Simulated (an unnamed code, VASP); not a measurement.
BaTiO3 in VASP and in the unnamed code

```
CELL_PARAMETERS angstrom
4.07415 0.00000 0.00000
0.00000 4.07415 0.00000
0.00000 0.00000 3.91973
ATOMIC_POSITIONS crystal
Ba 0.50000 0.50000 0.57683
Ti 0.00000 0.00000 0.08560
O 0.00000 0.50000 0.06754
O 0.50000 0.00000 0.06754
O 0.00000 0.00000 0.56248
```

Alike in both runs: task single point; functional PBEsol; k mesh 8 × 8 × 8; occupations gaussian, width 0.02 eV; no spin polarisation.

|  | VASP | unnamed code |
| --- | --- | --- |
| version | VASP 6.6.1 | unnamed code |
| potentials or method | VASP PAW PBE potentials, release 64 (Ba_sv, Ti_sv, O_h) | scalar-relativistic, plane waves, PAW |
| plane-wave cutoff (eV) | 1340 | 420 |
| valence electrons in the cell | 40 | 40 |

VASP gave:

* gap on the k mesh at the Fermi level (eV): 1.66
* least direct gap on the mesh (eV): 1.86
* pressure (GPa): -4.0
* traceless stress, the component that is largest in VASP (GPa): 5.70
* rms of the force components (eV/Å): 0.008

Problem. Estimate the unnamed code's values.

Solution. gap on the k mesh at the Fermi level (eV): 1.71; least direct gap on the mesh (eV): 1.89; pressure (GPa): -5.5; traceless stress, the component that is largest in VASP (GPa): 5.53; rms of the force components (eV/Å): 0.000.

VASP's potentials were made for PBE, not for PBEsol. Atom by atom the forces differ by 0.008 eV/Å (rms over components).

Spin-orbit coupling is off throughout.

Cost of the runs:

|  | VASP | unnamed code |
| --- | --- | --- |
| wall time | not given | 33 s |
| run on | 1 core | 1 thread |
| processor | Intel Xeon Platinum 8488C (Sapphire Rapids) | Intel Xeon Platinum 8259CL (Skylake/Cascade Lake) |
| launch command | `mpirun -np 1 vasp_std > vasp.out` | `dft run input.yaml --threads 1 --pin off --max-ram 2560MiB --backend cpu --events-out ev --progress --plain --runs-dir out` |

Each time is that of a single run on a shared host, so it is rough. A run may also have computed things that aren't shown. The unnamed code was a development build.
